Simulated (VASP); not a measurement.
Crystal: ZnIn3.

```
CELL_PARAMETERS angstrom
-2.26111 2.26111 4.83421
2.26111 -2.26111 4.83421
2.26111 2.26111 -4.83421
ATOMIC_POSITIONS crystal
Zn 0.00000 0.00000 0.00000
In 0.75000 0.25000 0.50000
In 0.25000 0.75000 0.50000
In 0.50000 0.50000 0.00000
```

Base run:

- Program: VASP 6.6.1
- Functional: LDA
- Potentials or basis: VASP PAW LDA potentials, release 64 (Zn, In_d)
- Cutoff: 500 eV
- k mesh: 6 × 6 × 6
- Occupations: fermi-dirac, width 0.05 eV
- Spin: no spin polarisation

Its results: band gap on the k mesh zero (an odd number of electrons rules out a gap without spin polarisation); pressure -4.4 GPa.

Q: The run is repeated on the same cell with these changes: k mesh from 6 × 6 × 6 to 4 × 4 × 4. What comes out?

A: Band gap on the k mesh zero (an odd number of electrons rules out a gap without spin polarisation); pressure -3.5 GPa.

Caveats: some runs use coarse meshes; spin-orbit coupling is left out, which moves the levels of the heavy elements; the cell stands under tension (at least some runs).

Of two timed runs behind this (LDA single point; inputs of 4 atoms), the shorter took 49 s of wall time and the longer 1.8 min, on one MPI rank of Intel Xeon (Emerald Rapids) or Intel Xeon 8481C. Launch command: `mpirun -np 1 vasp_std > vasp.out`. The hosts were shared, so the times are rough.
